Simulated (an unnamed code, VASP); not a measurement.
**One calculation of InGa3Se2, two programs**

```
In Ga Se
1.0
     4.89938    0.00000    0.00000
     0.00000    4.89938    0.00000
     0.00000    0.00000    5.61082
In Ga Se
1 3 2
Direct
  0.00000 0.00000 0.06548
  0.00000 0.00000 0.50780
  0.50000 0.00000 0.54485
  0.00000 0.50000 0.54485
  0.50000 0.00000 0.99279
  0.00000 0.50000 0.99279
```

Alike in both runs: task relaxation of cell and atoms; functional PBE; k mesh 4 × 4 × 4; occupations gaussian, width 0.1 eV; no spin polarisation.

|  | VASP | unnamed code |
| --- | --- | --- |
| version | VASP 6.6.1 | unnamed code |
| potentials or method | VASP PAW PBE potentials, release 64 (In_d, Ga_d, Se) | scalar-relativistic, plane waves, PAW |
| plane-wave cutoff (eV) | 600 | 420 |
| valence electrons in the cell | 64 | 84 |

The unnamed code gave:

```
gap on the k mesh at the Fermi level, each at its own relaxed structure (eV)  : none
relaxed volume (Å³/atom)                                                      : 29.91
relaxed length of the cell vector where the two differ most in proportion (Å) : 6.123
```

**Question.** What did VASP give for the same quantities?

**Answer.** gap on the k mesh at the Fermi level, each at its own relaxed structure (eV): none; relaxed volume (Å³/atom): 28.13; relaxed length of the cell vector where the two differ most in proportion (Å): 5.338.

A gap of «none» marks a metal or a gap that the smearing closes. One of these differences is far larger than is usual between the two programs; its cause wasn't traced. VASP's potentials hold 64 valence electrons a cell and the unnamed code's 84, so a difference there can come from the potentials and not from the codes.

Noted on VASP's run: the volume moved by over 15 %.

How long it took:

|  | VASP | unnamed code |
| --- | --- | --- |
| wall time | not given | 61 s |
| run on | 1 core | 1 thread |
| processor | Intel Xeon 6975P-C (Granite Rapids) | Intel Xeon Platinum 8488C (Sapphire Rapids) |
| launch command | `mpirun -np 1 vasp_std > vasp.out` | `dft run input.yaml --threads 1 --pin off --max-ram 2560MiB --backend cpu --events-out ev --progress --plain --runs-dir out` |

Each time is that of a single run on a host shared with other jobs, which can slow it. The unnamed code's time covers its whole relaxation, of 7 steps. The unnamed code was a development build.
